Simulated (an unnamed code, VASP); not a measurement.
**BeTeS4: VASP beside the unnamed code**

```
CELL_PARAMETERS angstrom
4.18715 0.00000 0.00000
-2.09357 3.62618 0.00000
0.00000 0.00000 8.43932
ATOMIC_POSITIONS crystal
Be 0.66667 0.33333 0.50000
Te 0.33333 0.66667 0.50000
S 0.00000 0.00000 0.00000
S 0.33333 0.66667 0.18821
S 0.33333 0.66667 0.81179
S 0.66667 0.33333 0.00000
```

Alike in both runs: functional PBE; k mesh 3 × 3 × 2; occupations gaussian, width 0.15 eV; no spin polarisation.

The unnamed code relaxed the structure, and its values are those at the end. VASP's run is a single point on that final structure, the one shown.

|  | VASP | unnamed code |
| --- | --- | --- |
| version | VASP 6.6.1 | unnamed code |
| potentials or method | VASP PAW PBE potentials, release 64 (Be, Te, S) | scalar-relativistic, plane waves, PAW |
| plane-wave cutoff (eV) | 600 | 420 |
| valence electrons in the cell | 32 | 42 |

The unnamed code gave:

| Quantity | Value |
| --- | --- |
| gap on the k mesh at the Fermi level (eV) | none |
| pressure (GPa) | 0.0 |
| rms of the force components (eV/Å) | 0.003 |

Q: Which values does VASP return?

A: gap on the k mesh at the Fermi level (eV): none; pressure (GPa): -0.1; rms of the force components (eV/Å): 0.001.

A gap of «none» marks a metal or a gap that the smearing closes. VASP's potentials hold 32 valence electrons a cell and the unnamed code's 42, so a difference there can come from the potentials and not from the codes.

The k mesh is coarse, so the values compare programs but aren't converged. Neither program's run includes spin-orbit coupling.

Cost of the runs:

- unnamed code: 50 s of wall time on 1 thread of an AMD EPYC 7R43 (Zen 3), started by `dft run input.yaml --threads 1 --pin off --max-ram 2560MiB --backend cpu --events-out ev --progress --plain --runs-dir out`.

Each time is that of a single run on a shared host, so it is rough. The unnamed code's time covers its whole relaxation, of 15 steps. The unnamed code was a development build.
